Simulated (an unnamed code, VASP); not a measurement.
**BP in VASP and in the unnamed code**

```
B P
1.0
     3.09700    0.00000    0.00000
    -1.54850    2.68208    0.00000
     0.00000    0.00000   28.00000
B P
1 1
Cartesian
  0.0000 1.7881 14.2145
  1.5485 0.8940 13.7855
```

Alike in both runs: task single point; functional PBE; k mesh 12 × 12 × 1; occupations gaussian, width 0.02 eV; no spin polarisation.

```csv
,VASP,unnamed code
version,VASP 6.6.1,unnamed code
potentials or method,"VASP PAW PBE potentials, release 64 (B, P)","scalar-relativistic, plane waves, PAW"
plane-wave cutoff (eV),420,420
valence electrons in the cell,8,8
```

|  | VASP | unnamed code | unnamed code less VASP |
| --- | --- | --- | --- |
| gap on the k mesh at the Fermi level (eV) | 1.16 | 1.14 | -0.016 |
| least direct gap on the mesh (eV) | 1.16 | 1.14 | -0.016 |
| rms of the force components (eV/Å) | 0.716 | 0.712 | -0.0040 |

Atom by atom the forces differ by 0.004 eV/Å (rms over components).

Cost of the runs:

- unnamed code: 3.4 s of wall time on 1 thread of an AMD EPYC 7R43 (Zen 3), started by `dft run input.yaml --threads 1 --pin off --max-ram 3072MiB --backend cpu --events-out ev --progress --plain --runs-dir out`.

Each time is that of a single run on a shared host, so it is rough. A time includes anything else that the run computed. The unnamed code was a development build.
